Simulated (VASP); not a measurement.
# InP (Imm2) in VASP: further runs

Runs on InP. Level: r2SCAN. Tasks: single point.

Everything below comes from runs of VASP 6.6.1. Logs are shortened: lines on timing, memory, paths and dates and some standing lists are left out, and cuts for length are marked.

**1. The cell of the first run**

It takes space group Imm2 (No. 44, orthorhombic). Conventional cell: a = 4.124 Å, b = 4.165 Å, c = 5.861 Å, α = 90.00°, β = 90.00°, γ = 90.00°. In (site symmetry mm2) has 4 P at 2.53 to 2.55 Å within 3.3 Å. Within 3.3 Å of P (site symmetry mm2) lie 4 In at 2.53 to 2.55 Å.

**2. Single point, r2SCAN (strain -0.0100 x Voigt [0, 0, 0, 0, 0, 1])**

Input file POSCAR:

```
InP
1.0
   -0.0146525000      2.9305000000      2.9305000000
    2.9305000000     -0.0146525000      2.9305000000
    2.9158475000      2.9158475000      0.0000000000
In P
1 1
Direct
    0.0000000000      0.0000000000      0.0000000000
    0.7500000000      0.7500000000      0.7500000000
```

Input file INCAR.step1:

```
PREC     = Accurate       # precision mode
ENCUT    = 520            # plane-wave cutoff, eV
ISMEAR   = 0              # smearing method
SIGMA    = 0.05           # smearing width, eV
LREAL    = False          # projectors in reciprocal space
LASPH    = True           # aspherical terms in the spheres
NELM     = 100            # most SCF steps
NBANDS   = 16             # bands
GGA      = PE             # functional
ALGO     = Normal         # electronic algorithm
EDIFF    = 1E-4           # SCF threshold, eV
LWAVE    = True           # write WAVECAR
LCHARG   = False          # write CHGCAR
```

Input file INCAR.step2:

```
PREC     = Accurate       # precision mode
ENCUT    = 520            # plane-wave cutoff, eV
EDIFF    = 1E-6           # SCF threshold, eV
ISMEAR   = 0              # smearing method
SIGMA    = 0.05           # smearing width, eV
LREAL    = False          # projectors in reciprocal space
LASPH    = True           # aspherical terms in the spheres
NELM     = 100            # most SCF steps
ALGO     = Normal         # electronic algorithm
ISIF     = 2              # what is computed and relaxed
LWAVE    = False          # write WAVECAR
LCHARG   = False          # write CHGCAR
METAGGA  = R2SCAN         # meta-GGA
LMIXTAU  = True         
NBANDS   = 16             # bands
ISTART   = 1
```

Input file KPOINTS:

```
Automatic mesh
0
Gamma
  8 8 8
```

Potentials or basis: VASP PAW PBE potentials, release 64 (In_d, P).

Launch:

```bash
> cat potpaw_PBE.64/In_d/POTCAR potpaw_PBE.64/P/POTCAR > POTCAR
> cp INCAR.step1 INCAR
> mpirun -np 1 vasp_std > vasp.out
> cp INCAR.step2 INCAR
> mpirun -np 1 vasp_std > vasp.out
```

OUTCAR:

```text
PREC = Accurate
   ENCUT = 520
   EDIFF = 1E-6
   ISMEAR = 0
   LREAL = False
   LASPH = True
   NELM = 100
   ISIF = 2
   METAGGA = R2SCAN
   ISTART = 1

 ion  position               nearest neighbor table
   1  0.000  0.000  0.000-   2 2.53   2 2.53   2 2.55   2 2.55
   2  0.750  0.750  0.750-   1 2.53   1 2.53   1 2.55   1 2.55

  LATTYP: Found a body centered orthorhombic cell.
 ALAT       =     4.1236310803
 B/A-ratio  =     1.0100502513
 C/A-ratio  =     1.4213201632

  Lattice vectors:

 A1 = (   0.0146525000,  -2.9305000000,  -2.9305000000)
 A2 = (  -0.0146525000,   2.9305000000,  -2.9305000000)
 A3 = (   2.9305000000,  -0.0146525000,   2.9305000000)

Analysis of symmetry for initial positions (statically):
=====================================================================
 Subroutine PRICEL returns:
 Original cell was already a primitive cell.

 Routine SETGRP: Setting up the symmetry group for a
 body centered orthorhombic supercell.

 Subroutine GETGRP returns: Found  4 space group operations
 (whereof  4 operations were pure point group operations)
 out of a pool of  8 trial point group operations.

The static configuration has the point symmetry C_2v.

Analysis of symmetry for dynamics (positions and initial velocities):
=====================================================================
 Subroutine PRICEL returns:
 Original cell was already a primitive cell.

 Routine SETGRP: Setting up the symmetry group for a
 body centered orthorhombic supercell.

 Subroutine GETGRP returns: Found  4 space group operations
 (whereof  4 operations were pure point group operations)
 out of a pool of  8 trial point group operations.

The dynamic configuration has the point symmetry C_2v.

 Subroutine INISYM returns: Found  4 space group operations
 (whereof  4 operations are pure point group operations),
 and found     1 'primitive' translations

----------------------------------------------------------------------------------------

                                     Primitive cell

  volume of cell :      50.3320

  direct lattice vectors                    reciprocal lattice vectors
    -0.014652500  2.930500000  2.930500000    -0.169770496  0.169770496  0.170619348
     2.930500000 -0.014652500  2.930500000     0.169770496 -0.169770496  0.170619348
     2.915847500  2.915847500  0.000000000     0.171476732  0.171476732 -0.170619348

  length of vectors
     4.144378747  4.144378747  4.123631080     0.294542025  0.294542025  0.296512228

  position of ions in fractional coordinates (direct lattice)
     0.000000000  0.000000000  0.000000000
     0.750000000  0.750000000  0.750000000

  ion indices of the primitive-cell ions
   primitive index   ion index
                 1           1
                 2           2

----------------------------------------------------------------------------------------

 KPOINTS: Automatic mesh

Automatic generation of k-mesh.
 Grid dimensions read from file:
 generate k-points for:    8    8    8

 Generating k-lattice:

  Cartesian coordinates                     Fractional coordinates (reciprocal lattice)
    -0.021221312  0.021221312  0.021327419     0.125000000 -0.000000000  0.000000000
     0.021221312 -0.021221312  0.021327419    -0.000000000  0.125000000  0.000000000
     0.021434591  0.021434591 -0.021327419     0.000000000  0.000000000  0.125000000

  Length of vectors
     0.036817753  0.036817753  0.037064028

  Shift w.r.t. Gamma in fractional coordinates (k-lattice)
     0.000000000  0.000000000  0.000000000

 Subroutine IBZKPT returns following result:
 ===========================================

 Found     95 irreducible k-points:

 Following reciprocal coordinates:
            Coordinates               Weight
  0.000000  0.000000  0.000000      1.000000
  0.125000  0.000000  0.000000      4.000000
  0.250000  0.000000  0.000000      4.000000
  0.375000  0.000000  0.000000      4.000000
  0.500000  0.000000  0.000000      2.000000
  0.125000  0.125000  0.000000      2.000000
[... 16 lines left out ...]
  0.125000 -0.000000  0.125000      4.000000
  0.250000  0.000000  0.125000      8.000000
 [... further k-points ...]
   k-points           NKPTS =     95   k-points in BZ     NKDIM =     95   number of bands    NBANDS=     16
   number of dos      NEDOS =    301   number of ions     NIONS =      2
   total plane-waves  NPLWV =  32768
   dimension x,y,z NGX =    32 NGY =   32 NGZ =   32
   dimension x,y,z NGXF=    64 NGYF=   64 NGZF=   64
   ions per type =               1   1
   NGX,Y,Z   is equivalent  to a cutoff of  12.84, 12.84, 12.90 a.u.
   NGXF,Y,Z  is equivalent  to a cutoff of  25.67, 25.67, 25.80 a.u.
 SYSTEM =  unknown system
   PREC   = accura    normal or accurate (medium, high low for compatibility)
   ISTART =      1    job   : 0-new  1-cont  2-samecut
   ICHARG =      0    charge: 1-file 2-atom 10-const
   ISPIN  =      1    spin polarized calculation?
   LNONCOLLINEAR =      F non collinear calculations
   LSORBIT =      F    spin-orbit coupling
   LASPH  =      T    aspherical Exc in radial PAW
   ENCUT  =  520.0 eV  38.22 Ry    6.18 a.u.   7.71  7.71  7.67*2*pi/ulx,y,z
   NELM   =    100;   NELMIN=  2; NELMDL=  0     # of ELM steps
   EDIFF  = 0.1E-05   stopping-criterion for ELM
   LREAL  =      F    real-space projection
   EDIFFG = 0.1E-04   stopping-criterion for IOM
   NSW    =      0    number of steps for IOM
   IBRION =     -1    ionic relax: 0-MD 1-quasi-New 2-CG
   NFREE  =      0    steps in history (QN), initial steepest desc. (CG)
   ISIF   =      2    stress and relaxation
   ISYM   =      2    0-nonsym 1-usesym 2-fastsym
   POTIM  = 0.5000    time-step for ionic-motion
   TEBEG  =    0.0;   TEEND  =   0.0 temperature during run
   PSTRESS=    0.0 pullay stress
   NELECT =      18.0000    total number of electrons
   NUPDOWN=      -1.0000    fix difference up-down
   EMIN   =  10.00;   EMAX   =-10.00  energy-range for DOS
   EFERMI =   0.00;   METHOD = LEGACY
   ISMEAR =     0;   SIGMA  =   0.05  broadening in eV -4-tet -1-fermi 0-gaus
   EFERMI_NEDOS =   21; number of points for ismear=-14 and -15
   IALGO  =     38    algorithm
   IMIX   =      4    mixing-type and parameters
     AMIX     =   0.40;   BMIX     =  1.00
     AMIX_MAG =   1.60;   BMIX_MAG =  1.00
  volume/ion in A,a.u.               =      25.17       169.83
  Fermi-wavevector in a.u.,A,eV,Ry     =   1.162031  2.195919 18.372152  1.350315
  Thomas-Fermi vector in A             =   2.298596
   LORBIT       =      0    0 simple, 1 ext, 2 COOP (PROOUT), +10 PAW based schemes
   METAGGA = R2SCAN    functional components
   LHFCALC =     F    Hartree Fock is set to
   AEXX    =    0.0000 exact exchange contribution
   IVDW    =     0    specifies the selected vdW correction
   LEPSILON=     F    determine dielectric tensor
   LRPA    =     F    only Hartree local field effects (RPA)
 non-spin polarized calculation
 Gauss-broadening in eV      SIGMA  =   0.05
  energy-cutoff  :      520.00
  volume of cell :       50.33
 maximum number of plane-waves:      1370
   NGX = 15   NGY = 15   NGZ = 15

 number of electron      18.0000004 magnetization

 Free energy of the ion-electron system (eV)
  ---------------------------------------------------
  ext. energy  EPLUGINS =         0.00000000
  ---------------------------------------------------
  free energy    TOTEN  =       -32.29046343 eV

  energy without entropy =      -32.29046343  energy(sigma->0) =      -32.29046343

 E-fermi :   5.2412     XC(G=0):  -9.8818

 val. band max:        5.0278821475   @ k =   0.0000   0.0000   0.0000
 cond. band min:       6.1800751203   @ k =   0.0000   0.0000   0.0000
 fundamental gap:      1.1521929728
 Fermi energy:         5.2412245683

 k-point     1 :       0.0000    0.0000    0.0000
  band No.  band energies     occupation
      1      -9.6464      2.00000
      2      -9.6435      2.00000
      3      -9.6404      2.00000
      4      -9.4639      2.00000
      5      -9.4639      2.00000
      6      -6.9884      2.00000
[... 8 lines left out ...]
     15      14.9345      0.00000
     16      14.9353      0.00000

 k-point     2 :       0.1250    0.0000    0.0000
  band No.  band energies     occupation
      1      -9.6633      2.00000
      2      -9.6384      2.00000
      3      -9.6344      2.00000
      4      -9.4639      2.00000
      5      -9.4636      2.00000
      6      -6.8014      2.00000
[... 8 lines left out ...]
     15      14.3077      0.00000
     16      14.9360      0.00000

 k-point     3 :       0.2500    0.0000    0.0000
  band No.  band energies     occupation
      1      -9.7120      2.00000
      2      -9.6210      2.00000
      3      -9.6176      2.00000
      4      -9.4615      2.00000
      5      -9.4608      2.00000
      6      -6.2821      2.00000
[... 8 lines left out ...]
     15      14.1088      0.00000
     16      14.6835      0.00000

 k-point     4 :       0.3750    0.0000    0.0000
  band No.  band energies     occupation
      1      -9.7569      2.00000
      2      -9.6071      2.00000
      3      -9.6043      2.00000
      4      -9.4554      2.00000
      5      -9.4542      2.00000
      6      -5.5932      2.00000
[... 8 lines left out ...]
     15      15.0221      0.00000
     16      15.1085      0.00000
[... 324 lines left out ...]
 k-point    22 :       0.0000    0.0000    0.1250
  band No.  band energies     occupation
      1      -9.6679      2.00000
      2      -9.6358      2.00000
      3      -9.6322      2.00000
      4      -9.4639      2.00000
      5      -9.4638      2.00000
      6      -6.7978      2.00000
[... 8 lines left out ...]
     15      14.2786      0.00000
     16      14.9411      0.00000

 k-point    23 :       0.1250   -0.0000    0.1250
  band No.  band energies     occupation
      1      -9.6811      2.00000
      2      -9.6275      2.00000
      3      -9.6271      2.00000
      4      -9.4703      2.00000
      5      -9.4584      2.00000
      6      -6.7375      2.00000
[... 8 lines left out ...]
     15      15.0848      0.00000
     16      15.3749      0.00000

 k-point    24 :       0.2500    0.0000    0.1250
  band No.  band energies     occupation
      1      -9.7190      2.00000
      2      -9.6142      2.00000
      3      -9.6094      2.00000
      4      -9.4745      2.00000
      5      -9.4532      2.00000
      6      -6.3299      2.00000
[... 8 lines left out ...]
     15      14.9852      0.00000
     16      16.0289      0.00000

 [... further k-points ...]
[... 5 lines left out ...]
  --------------------------------------------------------------------------------------
  -------------------------------------------------------------------------------------
  Total        0.4993437      0.4993437      0.4984006      0.2352096      0.0000000      0.0000000
  in kB       15.8951931     15.8951931     15.8651749      7.4872317      0.0000000      0.0000000
  external PRESSURE =      15.8851871 kB  Pullay stress =       0.0000000 kB

 VOLUME and BASIS-vectors are now :
 -----------------------------------------------------------------------------
  energy-cutoff  :      520.00
  volume of cell :       50.33
      direct lattice vectors                 reciprocal lattice vectors
    -0.014652500  2.930500000  2.930500000    -0.169770496  0.169770496  0.170619348
     2.930500000 -0.014652500  2.930500000     0.169770496 -0.169770496  0.170619348
     2.915847500  2.915847500  0.000000000     0.171476732  0.171476732 -0.170619348

 POSITION                                       TOTAL-FORCE (eV/Angst)
 -----------------------------------------------------------------------------------
      0.00000      0.00000      0.00000         0.000000      0.000000      0.085097
      4.37377      4.37377      4.39575        -0.000000     -0.000000     -0.085097
 -----------------------------------------------------------------------------------
    total drift:                                0.000003      0.000003      0.000037

  FREE ENERGIE OF THE ION-ELECTRON SYSTEM (eV)
  ---------------------------------------------------
  free  energy   TOTEN  =       -32.2904634347 eV

  energy  without entropy=      -32.2904634347  energy(sigma->0) =      -32.29046343
```

Run time: 2.4 min. Hardware: 1 thread of Intel Xeon Platinum 8259CL at 2.50GHz (Skylake/Cascade Lake), shared host; peak memory 0.23 GiB.

Results:

```
Free energy            : -32.2905 eV
Pressure               : 1.6 GPa
Largest force          : 0.085 eV/Å
Band gap on the k mesh : 1.15 eV, direct
```

Forces on the atoms (eV/Å):
```
In   0.000  0.000  0.085
P    0.000  0.000 -0.085
```

Levels at points of the mesh, in eV from the valence-band top:
```
           k point  band 7  band 8  band 9  band 10  band 11  band 12
(0.00, 0.00, 0.00)   -0.03   -0.02    0.00     1.15     4.36     4.43
(0.50, 0.00, 0.00)   -5.89   -1.00   -1.00     1.89     5.13     5.20
(0.50, 0.50, 0.00)   -5.89   -2.47   -2.38     1.98     2.54     9.87
(0.00, 0.00, 0.50)   -5.90   -1.04   -1.04     1.81     5.09     5.16
(0.50, 0.00, 0.50)   -5.89   -2.43   -2.43     1.99     2.53     9.85
```

Caveat: the cell differs from its parent crystal (strain -0.0100 x Voigt [0, 0, 0, 0, 0, 1]); the PAW data sets were made with another functional, which shifts forces and pressure a little; spin-orbit coupling is left out, which moves the levels of the heavy elements.

**3. Single point, r2SCAN (strain +0.0050 x Voigt [0, 0, 0, 0, 0, 1])**

Input file POSCAR:

```
InP
1.0
    0.0073262500      2.9305000000      2.9305000000
    2.9305000000      0.0073262500      2.9305000000
    2.9378262500      2.9378262500      0.0000000000
In P
1 1
Direct
    0.0000000000      0.0000000000      0.0000000000
    0.7500000000      0.7500000000      0.7500000000
```

Input file INCAR.step1:

```
SYSTEM = InP
  PREC = Accurate
  ENCUT = 520
  ISMEAR = 0
  SIGMA = 0.05
  LREAL = .FALSE.
  LASPH = .TRUE.
  NELM = 80
  NBANDS = 16
  GGA = PE
  ALGO = Normal
  EDIFF = 1E-4
  LWAVE = .TRUE.
  LCHARG = .FALSE.
```

Input file INCAR.step2:

```
SYSTEM = InP
  PREC = Accurate
  ENCUT = 520
  EDIFF = 1E-6
  ISMEAR = 0
  SIGMA = 0.05
  LREAL = .FALSE.
  LASPH = .TRUE.
  NELM = 80
  ALGO = Normal
  ISIF = 2
  LWAVE = .FALSE.
  LCHARG = .FALSE.
  METAGGA = R2SCAN
  LMIXTAU = .TRUE.
  NBANDS = 16
  ISTART = 1
```

Input file KPOINTS:

```
regular mesh
0
G
  8 8 8
  0 0 0
```

Potentials or basis: VASP PAW PBE potentials, release 64 (In_d, P).

Launch:

```bash
> cat potpaw_PBE.64/In_d/POTCAR potpaw_PBE.64/P/POTCAR > POTCAR
> cp INCAR.step1 INCAR
> mpirun -np 1 vasp_std > vasp.out
> cp INCAR.step2 INCAR
> mpirun -np 1 vasp_std > vasp.out
```

Run time: 2.4 min. Hardware: 1 thread of Intel Xeon Platinum 8259CL at 2.50GHz (Skylake/Cascade Lake), shared host; peak memory 0.23 GiB.

The run converged. Its results:

```yaml
Free_energy: -32.2914 eV
Pressure: 1.6 GPa
Largest_force: 0.043 eV/Å
Band_gap_on_the_k_mesh: 1.16 eV, direct
```

Forces on the atoms (eV/Å):
```
In   0.000  0.000 -0.043
P    0.000  0.000  0.043
```

Stress tensor (GPa, compression positive):
```
 1.58 -0.37  0.00
-0.37  1.58  0.00
 0.00  0.00  1.58
```

Levels at points of the mesh, in eV from the valence-band top:
```csv
k point,band 7,band 8,band 9,band 10,band 11,band 12
"(0.00, 0.00, 0.00)",-0.02,-0.01,0.00,1.16,4.40,4.43
"(0.50, 0.00, 0.00)",-5.89,-1.03,-1.03,1.84,5.13,5.16
"(0.50, 0.50, 0.00)",-5.89,-2.44,-2.40,2.00,2.54,9.88
"(0.00, 0.00, 0.50)",-5.89,-1.01,-1.01,1.88,5.15,5.18
"(0.50, 0.00, 0.50)",-5.89,-2.42,-2.42,2.00,2.54,9.88
```

Caveat: the cell differs from its parent crystal (strain +0.0050 x Voigt [0, 0, 0, 0, 0, 1]); the PAW data sets were made with another functional, which shifts forces and pressure a little; spin-orbit coupling is left out, which moves the levels of the heavy elements.
